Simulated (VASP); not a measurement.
# InH (Fm-3m) in VASP: single point with PBE

Aim: the single point of InH with PBE.

All numbers are computed with VASP 6.6.1; they aren't measurements. Logs are shortened: lines on timing, memory, paths and dates and some standing lists are left out, and cuts for length are marked.

### 1 The cell of the first run

The structure is cubic, space group Fm-3m (No. 225). Conventional cell: a = 4.990 Å, b = 4.990 Å, c = 4.990 Å, α = 90.00°, β = 90.00°, γ = 90.00°. In (site symmetry m-3m) has 6 H at 2.49 Å within 3.3 Å. Within 3.3 Å of H (site symmetry m-3m) lie 6 In at 2.49 Å.

### 2 Single point, PBE

INCAR reads:

```
ALGO = Normal
EDIFF = 1E-6
ENCUT = 500
GGA = PE
GGA_COMPAT = F
ISIF = 2
ISMEAR = 0
LASPH = T
LCHARG = T
LELF = T
LREAL = F
LVHAR = T
LWAVE = F
NBANDS = 14
NELM = 120
PREC = Accurate
SIGMA = 0.05
```

KPOINTS reads:

```
k-points
0
Gamma
  6 6 6
```

POSCAR reads:

```
InH
1.0
    0.0000000000      2.4948539981      2.4948539981
    2.4948539981      0.0000000000      2.4948539981
    2.4948539981      2.4948539981      0.0000000000
In H
1 1
Direct
    0.0000000000      0.0000000000      0.0000000000
    0.5000000000      0.5000000000      0.5000000000
```

Potentials or basis: VASP PAW PBE potentials, release 64 (In_d, H).

On the command line:

```console
> cat potpaw_PBE.64/In_d/POTCAR potpaw_PBE.64/H/POTCAR > POTCAR
> mpirun -np 1 vasp_std > vasp.out
```

OUTCAR:

```text
EDIFF = 1E-6
   ENCUT = 500
   GGA = PE
   ISIF = 2
   ISMEAR = 0
   LASPH = T
   LREAL = F
   NELM = 120
   PREC = Accurate

 ion  position               nearest neighbor table
   1  0.000  0.000  0.000-
   2  0.500  0.500  0.500-

  LATTYP: Found a face centered cubic cell.
 ALAT       =     4.9897079962

  Lattice vectors:

 A1 = (   0.0000000000,   2.4948539981,   2.4948539981)
 A2 = (   2.4948539981,   0.0000000000,   2.4948539981)
 A3 = (   2.4948539981,   2.4948539981,   0.0000000000)

Analysis of symmetry for initial positions (statically):
=====================================================================
 Subroutine PRICEL returns:
 Original cell was already a primitive cell.

 Routine SETGRP: Setting up the symmetry group for a
 face centered cubic supercell.

 Subroutine GETGRP returns: Found 48 space group operations
 (whereof 48 operations were pure point group operations)
 out of a pool of 48 trial point group operations.

The static configuration has the point symmetry O_h .

Analysis of symmetry for dynamics (positions and initial velocities):
=====================================================================
 Subroutine PRICEL returns:
 Original cell was already a primitive cell.

 Routine SETGRP: Setting up the symmetry group for a
 face centered cubic supercell.

 Subroutine GETGRP returns: Found 48 space group operations
 (whereof 48 operations were pure point group operations)
 out of a pool of 48 trial point group operations.

The dynamic configuration has the point symmetry O_h .

 Subroutine INISYM returns: Found 48 space group operations
 (whereof 48 operations are pure point group operations),
 and found     1 'primitive' translations

----------------------------------------------------------------------------------------

                                     Primitive cell

  volume of cell :      31.0574

  direct lattice vectors                    reciprocal lattice vectors
     0.000000000  2.494853998  2.494853998    -0.200412529  0.200412529  0.200412529
     2.494853998  0.000000000  2.494853998     0.200412529 -0.200412529  0.200412529
     2.494853998  2.494853998  0.000000000     0.200412529  0.200412529 -0.200412529

  length of vectors
     3.528256360  3.528256360  3.528256360     0.347124683  0.347124683  0.347124683

  position of ions in fractional coordinates (direct lattice)
     0.000000000  0.000000000  0.000000000
     0.500000000  0.500000000  0.500000000

  ion indices of the primitive-cell ions
   primitive index   ion index
                 1           1
                 2           2

----------------------------------------------------------------------------------------

 KPOINTS: k-points

Automatic generation of k-mesh.
 Grid dimensions read from file:
 generate k-points for:    6    6    6

 Generating k-lattice:

  Cartesian coordinates                     Fractional coordinates (reciprocal lattice)
    -0.033402088  0.033402088  0.033402088     0.166666667  0.000000000  0.000000000
     0.033402088 -0.033402088  0.033402088     0.000000000  0.166666667  0.000000000
     0.033402088  0.033402088 -0.033402088     0.000000000  0.000000000  0.166666667

  Length of vectors
     0.057854114  0.057854114  0.057854114

  Shift w.r.t. Gamma in fractional coordinates (k-lattice)
     0.000000000  0.000000000  0.000000000

 Subroutine IBZKPT returns following result:
 ===========================================

 Found     16 irreducible k-points:

 Following reciprocal coordinates:
            Coordinates               Weight
  0.000000  0.000000  0.000000      1.000000
  0.166667  0.000000  0.000000      8.000000
  0.333333  0.000000  0.000000      8.000000
  0.500000  0.000000  0.000000      4.000000
  0.166667  0.166667  0.000000      6.000000
  0.333333  0.166667  0.000000     24.000000
[... 8 lines left out ...]
 -0.333333  0.333333  0.166667     24.000000
 -0.333333  0.500000  0.166667     12.000000
   k-points           NKPTS =     16   k-points in BZ     NKDIM =     16   number of bands    NBANDS=     14
   number of dos      NEDOS =    301   number of ions     NIONS =      2
   total plane-waves  NPLWV =  21952
   dimension x,y,z NGX =    28 NGY =   28 NGZ =   28
   dimension x,y,z NGXF=    56 NGYF=   56 NGZF=   56
   ions per type =               1   1
   NGX,Y,Z   is equivalent  to a cutoff of  13.19, 13.19, 13.19 a.u.
   NGXF,Y,Z  is equivalent  to a cutoff of  26.39, 26.39, 26.39 a.u.
 SYSTEM =  unknown system
   PREC   = accura    normal or accurate (medium, high low for compatibility)
   ISTART =      0    job   : 0-new  1-cont  2-samecut
   ICHARG =      2    charge: 1-file 2-atom 10-const
   ISPIN  =      1    spin polarized calculation?
   LNONCOLLINEAR =      F non collinear calculations
   LSORBIT =      F    spin-orbit coupling
   LASPH  =      T    aspherical Exc in radial PAW
   ENCUT  =  500.0 eV  36.75 Ry    6.06 a.u.   6.43  6.43  6.43*2*pi/ulx,y,z
   NELM   =    120;   NELMIN=  2; NELMDL= -5     # of ELM steps
   EDIFF  = 0.1E-05   stopping-criterion for ELM
   LREAL  =      F    real-space projection
   EDIFFG = 0.1E-04   stopping-criterion for IOM
   NSW    =      0    number of steps for IOM
   IBRION =     -1    ionic relax: 0-MD 1-quasi-New 2-CG
   NFREE  =      0    steps in history (QN), initial steepest desc. (CG)
   ISIF   =      2    stress and relaxation
   ISYM   =      2    0-nonsym 1-usesym 2-fastsym
   POTIM  = 0.5000    time-step for ionic-motion
   TEBEG  =    0.0;   TEEND  =   0.0 temperature during run
   PSTRESS=    0.0 pullay stress
   NELECT =      14.0000    total number of electrons
   NUPDOWN=      -1.0000    fix difference up-down
   EMIN   =  10.00;   EMAX   =-10.00  energy-range for DOS
   EFERMI =   0.00;   METHOD = LEGACY
   ISMEAR =     0;   SIGMA  =   0.05  broadening in eV -4-tet -1-fermi 0-gaus
   EFERMI_NEDOS =   21; number of points for ismear=-14 and -15
   IALGO  =     38    algorithm
   IMIX   =      4    mixing-type and parameters
     AMIX     =   0.40;   BMIX     =  1.00
     AMIX_MAG =   1.60;   BMIX_MAG =  1.00
  volume/ion in A,a.u.               =      15.53       104.79
  Fermi-wavevector in a.u.,A,eV,Ry     =   1.255247  2.372072 21.437937  1.575644
  Thomas-Fermi vector in A             =   2.389012
   LORBIT       =      0    0 simple, 1 ext, 2 COOP (PROOUT), +10 PAW based schemes
   GGA     = PE    functional components
   LHFCALC =     F    Hartree Fock is set to
   AEXX    =    0.0000 exact exchange contribution
   IVDW    =     0    specifies the selected vdW correction
   LEPSILON=     F    determine dielectric tensor
   LRPA    =     F    only Hartree local field effects (RPA)
 non-spin polarized calculation
 Gauss-broadening in eV      SIGMA  =   0.05
  energy-cutoff  :      500.00
  volume of cell :       31.06
 maximum number of plane-waves:       800
 NGX is ok and might be reduce to    28

 number of electron      14.0000001 magnetization

 Free energy of the ion-electron system (eV)
  ---------------------------------------------------
  ext. energy  EPLUGINS =         0.00000000
  ---------------------------------------------------
  free energy    TOTEN  =        -4.94864536 eV

  energy without entropy =       -4.94346599  energy(sigma->0) =       -4.94605567

 E-fermi :   6.1435     XC(G=0): -10.0463

 val. band max:        6.1384446249   @ k =   0.3333   0.1667   0.0000
 cond. band min:       6.7210325426   @ k =  -0.1667   0.1667   0.0000
 fundamental gap:      0.5825879177
 Fermi energy:         6.1435297769

 k-point     1 :       0.0000    0.0000    0.0000
  band No.  band energies     occupation
      1      -8.1789      2.00000
      2      -8.1789      2.00000
      3      -8.1789      2.00000
      4      -8.0681      2.00000
      5      -8.0681      2.00000
      6      -3.6001      2.00000
      7       9.8551      0.00000
      8      14.5865      0.00000
      9      14.5865      0.00000
     10      14.5865      0.00000
     11      17.3155      0.00000
     12      18.5780      0.00000
     13      18.5780      0.00000
     14      18.5780      0.00000

 k-point     2 :       0.1667    0.0000    0.0000
  band No.  band energies     occupation
      1      -8.1825      2.00000
      2      -8.1566      2.00000
      3      -8.1566      2.00000
      4      -8.0660      2.00000
      5      -8.0660      2.00000
      6      -3.0779      2.00000
      7       8.2192      0.00000
      8      12.7333      0.00000
      9      14.1004      0.00000
     10      14.1004      0.00000
     11      17.2151      0.00000
     12      19.2077      0.00000
     13      19.2077      0.00000
     14      19.8685      0.00000

 k-point     3 :       0.3333    0.0000    0.0000
  band No.  band energies     occupation
      1      -8.1969      2.00000
      2      -8.1626      2.00000
      3      -8.1626      2.00000
      4      -8.0096      2.00000
      5      -8.0096      2.00000
      6      -1.5095      2.00000
      7       4.6655      2.00000
      8      11.2090      0.00000
      9      13.5140      0.00000
     10      13.5140      0.00000
     11      17.1814      0.00000
     12      17.1814      0.00000
     13      17.4850      0.00000
     14      21.6105      0.00000

 k-point     4 :       0.5000    0.0000    0.0000
  band No.  band energies     occupation
      1      -8.2070      2.00000
      2      -8.1767      2.00000
      3      -8.1767      2.00000
      4      -7.9694      2.00000
      5      -7.9694      2.00000
      6       0.5991      2.00000
      7       1.7231      2.00000
      8      10.7444      0.00000
      9      13.3189      0.00000
     10      13.3189      0.00000
     11      16.4331      0.00000
     12      16.4331      0.00000
     13      17.3033      0.00000
     14      23.7032      0.00000

 k-point     5 :       0.1667    0.1667    0.0000
  band No.  band energies     occupation
      1      -8.2118      2.00000
      2      -8.1232      2.00000
      3      -8.1232      2.00000
      4      -8.1145      2.00000
      5      -8.0450      2.00000
      6      -2.8973      2.00000
      7       8.4388      0.00000
      8      12.3906      0.00000
      9      12.3906      0.00000
     10      14.0289      0.00000
     11      15.1194      0.00000
[... 140 lines left out ...]
 k-point    14 :       0.5000    0.3333    0.1667
  band No.  band energies     occupation
      1      -8.2057      2.00000
      2      -8.2046      2.00000
      3      -8.0958      2.00000
      4      -8.0087      2.00000
      5      -8.0009      2.00000
      6      -0.0892      2.00000
      7       5.0216      2.00000
      8       7.9144      0.00000
      9       8.8364      0.00000
     10      13.1041      0.00000
     11      16.8407      0.00000
     12      18.5490      0.00000
     13      22.5067      0.00000
     14      24.0302      0.00000

 k-point    15 :      -0.3333    0.3333    0.1667
  band No.  band energies     occupation
      1      -8.2230      2.00000
      2      -8.1554      2.00000
      3      -8.0962      2.00000
      4      -8.0543      2.00000
      5      -7.9687      2.00000
      6       1.9424      2.00000
      7       2.9635      2.00000
      8       7.2125      0.00000
      9       7.6840      0.00000
     10      13.4164      0.00000
     11      17.7063      0.00000
     12      19.8766      0.00000
     13      20.9072      0.00000
     14      23.4818      0.00000

 k-point    16 :      -0.3333    0.5000    0.1667
  band No.  band energies     occupation
      1      -8.2641      2.00000
      2      -8.2256      2.00000
      3      -8.0432      2.00000
      4      -8.0186      2.00000
      5      -7.9437      2.00000
      6       2.4139      2.00000
      7       4.6385      2.00000
      8       4.9357      2.00000
      9       7.1445      0.00000
     10      12.6671      0.00000
     11      16.2728      0.00000
     12      20.6821      0.00000
     13      21.6879      0.00000
     14      27.2492      0.00000

------------------------ aborting loop because EDIFF is reached ----------------------------------------

  FORCE on cell =-STRESS in cart. coord.  units (eV):
  Direction    XX          YY          ZZ          XY          YZ          ZX
  --------------------------------------------------------------------------------------
  -------------------------------------------------------------------------------------
  Total        0.0586016      0.0586016      0.0586016      0.0000000      0.0000000     -0.0000000
  in kB        3.0231154      3.0231154      3.0231154      0.0000000      0.0000000     -0.0000000
  external PRESSURE =       3.0231154 kB  Pullay stress =       0.0000000 kB

 VOLUME and BASIS-vectors are now :
 -----------------------------------------------------------------------------
  energy-cutoff  :      500.00
  volume of cell :       31.06
      direct lattice vectors                 reciprocal lattice vectors
     0.000000000  2.494853998  2.494853998    -0.200412529  0.200412529  0.200412529
     2.494853998  0.000000000  2.494853998     0.200412529 -0.200412529  0.200412529
     2.494853998  2.494853998  0.000000000     0.200412529  0.200412529 -0.200412529

 POSITION                                       TOTAL-FORCE (eV/Angst)
 -----------------------------------------------------------------------------------
      0.00000      0.00000      0.00000         0.000000      0.000000     -0.000000
      2.49485      2.49485      2.49485        -0.000000      0.000000      0.000000
 -----------------------------------------------------------------------------------
    total drift:                               -0.000000     -0.000000     -0.000000

  FREE ENERGIE OF THE ION-ELECTRON SYSTEM (eV)
  ---------------------------------------------------
  free  energy   TOTEN  =        -4.9486453568 eV

  energy  without entropy=       -4.9434659890  energy(sigma->0) =       -4.94605567
```

Wall time 18 s (1 thread of Intel Xeon 8481C, shared host); peak memory 0.15 GiB.

Results:

```yaml
Free_energy: -4.9486 eV
Pressure: 0.3 GPa
Band_gap_on_the_k_mesh: zero (bands 7 and 8 overlap by 4.92 eV)
```

Levels at points of the mesh, in eV from the Fermi level:
| k point | band 5 | band 6 | band 7 | band 8 | band 9 | band 10 |
| --- | --- | --- | --- | --- | --- | --- |
| (0.00, 0.00, 0.00) | -14.21 | -9.74 | 3.71 | 8.44 | 8.44 | 8.44 |
| (0.50, 0.00, 0.00) | -14.11 | -5.54 | -4.42 | 4.60 | 7.18 | 7.18 |
| (0.50, 0.50, 0.00) | -14.09 | -4.21 | -2.02 | 0.71 | 3.18 | 3.18 |

Caveat: the k points lie up to 0.36 Å⁻¹ apart, too coarse for converged energies and pressures of a metal; spin-orbit coupling is left out, which moves the levels of the heavy elements.

The gap in the log of VASP goes by the Fermi energy; the results here count the filled bands.